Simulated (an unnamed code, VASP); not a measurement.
# One calculation of B16H3N17, two programs

```
B N H
1.0
    10.04000    0.00000    0.00000
    -5.02000    8.69490    0.00000
     0.00000    0.00000   12.00000
B N H
16 17 3
Direct
  0.99230 0.99485 0.06226
  0.99230 0.24478 0.06221
  0.99237 0.49482 0.06201
  0.99237 0.74487 0.06206
  0.24242 0.99484 0.06222
  0.24234 0.24483 0.06238
  0.24239 0.49488 0.06217
  0.24258 0.74495 0.06145
  0.49240 0.99470 0.06190
  0.49232 0.24474 0.06231
  0.49232 0.49487 0.06231
  0.49238 0.74502 0.06183
  0.74216 0.99477 0.06197
  0.74224 0.24464 0.06183
  0.74230 0.49480 0.06212
  0.74225 0.74492 0.06195
  0.15902 0.07817 0.06236
  0.15901 0.32816 0.06233
  0.15901 0.57815 0.06190
  0.15901 0.82817 0.06196
  0.40903 0.07814 0.06225
  0.40901 0.32816 0.06242
  0.40902 0.57820 0.06224
  0.40897 0.82814 0.06057
  0.65903 0.07819 0.06120
  0.65900 0.32816 0.06212
  0.65900 0.57817 0.06218
  0.65902 0.82816 0.06144
  0.90899 0.07816 0.06224
  0.90901 0.32816 0.06205
  0.90901 0.57816 0.06203
  0.90901 0.82817 0.06213
  0.53169 0.90271 0.36736
  0.56687 0.83202 0.40124
  0.59220 0.00561 0.40782
  0.41950 0.85846 0.39086
```

Alike in both runs: functional PBE; k mesh 1 × 1 × 1; occupations gaussian, width 0.02 eV; no spin polarisation.

The unnamed code relaxed the structure, and its values are those at the end. VASP's run is a single point on that final structure, the one shown.

|  | VASP | unnamed code |
| --- | --- | --- |
| version | VASP 6.6.1 | unnamed code |
| potentials or method | VASP PAW PBE potentials, release 64 (B, N, H) | scalar-relativistic, plane waves, PAW |
| plane-wave cutoff (eV) | 520 | 420 |
| valence electrons in the cell | 136 | 136 |

The unnamed code gave:

```
rms of the force components (eV/Å) : 0.004
```

Task: Estimate VASP's values.

Result: rms of the force components (eV/Å): 0.009.

The functional is the same, so the differences come from potentials, cutoffs and numerics.

Run times:

- unnamed code: 67 s of wall time on 2 threads of an Arm Neoverse V2, started by `dft run input.yaml --threads 2 --pin off --max-ram 5120MiB --backend cpu --events-out ev --progress --plain --runs-dir out`.

Each time is that of a single run on a shared host, so it is rough. The unnamed code's time covers its whole relaxation, of 17 steps. The unnamed code was a development build.
